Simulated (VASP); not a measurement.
**BaPtPbSe3: single point with PBE**

The system is BaPtPbSe3.

```
CELL_PARAMETERS angstrom
3.01859 -5.79729 0.00000
3.01859 5.79729 0.00000
0.00000 0.00000 5.87099
ATOMIC_POSITIONS crystal
Ba 0.00000 0.00000 0.00000
Pt 0.00000 0.00000 0.50000
Pb 0.50000 0.50000 0.50000
Se 0.72647 0.27353 0.00000
Se 0.27353 0.72647 0.00000
Se 0.50000 0.50000 0.00000
```

The cell was generated, and may not be a known phase.

```yaml
Program: VASP 6.6.1
Task: single point
Functional: PBE
Potentials_or_basis: VASP PAW PBE potentials, release 64 (Ba_sv, Pt, Pb_d, Se)
Cutoff: 500 eV
k_mesh: 2 × 2 × 3
Occupations: gaussian, width 0.15 eV
Spin: no spin polarisation
```

| Item | Value |
| --- | --- |
| Pressure | 0.9 GPa |
| Largest force | 0.072 eV/Å |
| Band gap on the k mesh | zero (bands 26 and 27 overlap by 0.37 eV) |

Forces in eV/Å, atoms in the order of the input:
```
Ba   0.000  0.000  0.000
Pt   0.000  0.000  0.000
Pb   0.000  0.000  0.000
Se   0.000  0.072  0.000
Se   0.000 -0.072  0.000
Se   0.000  0.000  0.000
```

Stress tensor (GPa, compression positive):
```
0.54 0.00 0.00
0.00 0.74 0.00
0.00 0.00 1.54
```

Levels at points of the mesh, in eV from the Fermi level:
| k point | band 22 | band 23 | band 24 | band 25 | band 26 | band 27 | band 28 | band 29 |
| --- | --- | --- | --- | --- | --- | --- | --- | --- |
| (0.00, 0.00, 0.00) | -0.90 | -0.82 | -0.46 | -0.19 | 0.07 | 0.69 | 1.39 | 2.56 |
| (0.50, 0.00, 0.00) | -1.19 | -0.97 | -0.56 | -0.28 | -0.28 | -0.12 | 1.74 | 2.17 |
| (0.50, 0.50, 0.00) | -0.93 | -0.80 | -0.53 | 0.06 | 0.25 | 0.67 | 0.68 | 1.83 |

It took 2.3 min on 1 thread of Intel Xeon 8259CL, with other jobs on the host, peak memory 0.32 GiB.

Caveat: the k points lie up to 0.59 Å⁻¹ apart; spin-orbit coupling is left out, which moves the levels of the heavy elements.
